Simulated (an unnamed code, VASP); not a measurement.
One calculation of Ca3Ge, two programs

```xyz
4
Lattice="3.7397 0.0000 0.0000 0.0000 3.7397 0.0000 0.0000 0.0000 9.3767" Properties=species:S:1:pos:R:3 pbc="T T T"
Ca    0.0000    0.0000    2.9879
Ca    1.8698    1.8698    0.0000
Ca    0.0000    0.0000    6.3888
Ge    1.8698    1.8698    4.6883
```

Alike in both runs: functional PBE; k mesh 4 × 4 × 2; occupations gaussian, width 0.1 eV; no spin polarisation.

The unnamed code relaxed the structure, and its values are those at the end. VASP's run is a single point on that final structure, the one shown.

```csv
,VASP,unnamed code
version,VASP 6.6.1,unnamed code
potentials or method,"VASP PAW PBE potentials, release 64 (Ca_sv, Ge_d)","scalar-relativistic, plane waves, PAW"
plane-wave cutoff (eV),520,420
valence electrons in the cell,44,44
```

```tsv
	VASP	unnamed code	unnamed code less VASP
gap on the k mesh at the Fermi level (eV)	none	none	-
pressure (GPa)	0.0	0.0	-0.05
rms of the force components (eV/Å)	0.007	0.011	+0.0038
```

A gap of «none» marks a metal or a gap that the smearing closes.

The k mesh is coarse, so the values compare programs but aren't converged.

How long it took:

- unnamed code: 47 s of wall time on 1 thread of an Arm Neoverse N1, started by `dft run input.yaml --threads 1 --pin off --max-ram 2048MiB --backend cpu --events-out ev --progress --plain --runs-dir out`.

Each time is that of a single run on a shared host, so it is rough. The unnamed code's time covers its whole relaxation, of 8 steps. The unnamed code was a development build.
